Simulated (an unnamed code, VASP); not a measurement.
Two plane-wave programs on TiH2

```
CELL_PARAMETERS angstrom
-1.57658 1.57658 2.05110
1.57658 -1.57658 2.05110
1.57658 1.57658 -2.05110
ATOMIC_POSITIONS crystal
Ti 0.00000 0.00000 0.00000
H 0.75000 0.25000 0.50000
H 0.25000 0.75000 0.50000
```

Alike in both runs: functional LDA; k mesh 18 × 18 × 18; occupations gaussian, width 0.1 eV; no spin polarisation.

The unnamed code relaxed the structure, and its values are those at the end. VASP's run is a single point on that final structure, the one shown.

|  | VASP | unnamed code |
| --- | --- | --- |
| version | VASP 6.6.1 | unnamed code |
| potentials or method | VASP PAW LDA potentials, release 64 (Ti_sv, H), cutoff 520 eV | scalar-relativistic, plane waves, PAW |
| valence electrons in the cell | 14 | 14 |

|  | VASP | unnamed code | unnamed code less VASP |
| --- | --- | --- | --- |
| gap on the k mesh at the Fermi level (eV) | none | none | - |
| pressure (GPa) | 0.2 | 0.0 | -0.27 |

LDA's correlation is that of Perdew and Zunger in VASP and of Perdew and Wang (1992) in the unnamed code. A gap of «none» marks a metal or a gap that the smearing closes.

Time and hardware:

- unnamed code: 24 s of wall time on 1 thread (processor not recorded), started by `dft run input.yaml --threads 1 --pin off --max-ram 2560MiB --backend cpu --events-out ev --progress --plain --runs-dir out`.

Each run was timed once on a host shared with other jobs, which can slow it. The unnamed code's time covers its whole relaxation, of 4 steps. The unnamed code was a development build.
